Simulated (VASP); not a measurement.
Input of a VASP 6.6.1 run:

INCAR

```
SYSTEM = W
PREC = Accurate
ENCUT = 500
EDIFF = 1E-7
ISMEAR = -1
SIGMA = 0.15
LREAL = .FALSE.
LASPH = .TRUE.
NELM = 120
ALGO = Normal
ISIF = 3
LWAVE = .FALSE.
LCHARG = .FALSE.
IBRION = 2
NSW = 80
EDIFFG = -0.001
GGA_COMPAT = .FALSE.
NELMIN = 4
```

The input KPOINTS:

```
regular mesh
0
G
  16 16 16
  0 0 0
```

File POSCAR:

```
W
1.0
    0.0000000000      1.9867736346      1.9867736346
    1.9867736346      0.0000000000      1.9867736346
    1.9867736346      1.9867736346      0.0000000000
W
1
Direct
    0.0000000000      0.0000000000      0.0000000000
```

Potentials or basis: VASP PAW LDA potentials, release 64 (W_sv).

Command:

```bash
$ cat potpaw_LDA.64/W_sv/POTCAR > POTCAR
$ mpirun -np 1 vasp_std > vasp.out
```

Q: What does it give for the relaxed volume?

A: 15.78 Å³/atom.

Q: Predict the space group after relaxing (to 0.1 Å).

A: Fm-3m (No. 225).

Step by step:
```tsv
step	energy change (eV)	largest force (eV/Å)	pressure (GPa)	volume (Å³)
1	0.0000	0.0000	1.97	15.68
2	0.0063	0.0000	-6.38	16.13
3	-0.0006	0.0000	-0.04	15.78
4	-0.0006	0.0000	0.01	15.78
5	-0.0006	0.0000	0.02	15.78
6	-0.0006	0.0000	0.02	15.78
7	-0.0006	0.0000	0.02	15.78
8	-0.0006	0.0000	0.02	15.78
9	-0.0006	0.0000	0.02	15.78
10	-0.0006	0.0000	0.02	15.78
11	-0.0006	0.0000	0.02	15.78
12	-0.0006	0.0000	0.02	15.78
13	-0.0006	0.0000	0.01	15.78
14	-0.0006	0.0000	0.01	15.78
```

Cost: the LDA cell relaxation behind this needed 1.8 min on one MPI rank of AMD EPYC 7R13. The host was shared with other jobs, which can slow a run.
